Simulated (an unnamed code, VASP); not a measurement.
**SnTe3As: VASP beside the unnamed code**

```
CELL_PARAMETERS angstrom
7.29555 0.00000 0.00000
-3.64777 6.31813 0.00000
0.00000 0.00000 6.63361
ATOMIC_POSITIONS crystal
Sn 0.66667 0.33333 0.25000
Sn 0.33333 0.66667 0.75000
Te 0.36007 0.18004 0.75000
Te 0.63993 0.81996 0.25000
Te 0.81996 0.18004 0.75000
Te 0.18004 0.81996 0.25000
Te 0.81996 0.63993 0.75000
Te 0.18004 0.36007 0.25000
As 0.00000 0.00000 0.50000
As 0.00000 0.00000 0.00000
```

Change from the starting cell: species swapped into the TlVCl3 type (P6_3/mmc, No. 194).

Alike in both runs: functional PBE; k mesh 6 × 6 × 6; occupations gaussian, width 0.1 eV; no spin polarisation.

The unnamed code relaxed the structure, and its values are those at the end. VASP's run is a single point on that final structure, the one shown.

|  | VASP | unnamed code |
| --- | --- | --- |
| version | VASP 6.6.1 | unnamed code |
| potentials or method | VASP PAW PBE potentials, release 64 (Sn_d, Te, As) | scalar-relativistic, plane waves, PAW |
| plane-wave cutoff (eV) | 520 | 420 |
| valence electrons in the cell | 74 | 154 |

```tsv
	VASP	unnamed code	unnamed code less VASP
gap on the k mesh at the Fermi level (eV)	none	none	-
pressure (GPa)	0.0	0.0	+0.01
rms of the force components (eV/Å)	0.007	0.001	-0.0053
```

A gap of «none» marks a metal or a gap that the smearing closes. VASP's potentials hold 74 valence electrons a cell and the unnamed code's 154, so a difference there can come from the potentials and not from the codes.

Neither program's run includes spin-orbit coupling.

How long it took:

|  | VASP | unnamed code |
| --- | --- | --- |
| wall time | not given | 210 s |
| run on | 1 core | 1 thread |
| processor | AMD EPYC 7R43 (Zen 3) | Intel Xeon at 2.7 GHz |
| launch command | `mpirun -np 1 vasp_std > vasp.out` | `dft run input.yaml --threads 1 --pin off --max-ram 2560MiB --backend cpu --events-out ev --progress --plain --runs-dir out` |

Each run was timed once on a shared host, so it is rough. The unnamed code's time covers its whole relaxation, of 4 steps. The unnamed code was a development build. These times show the scale of the cost.
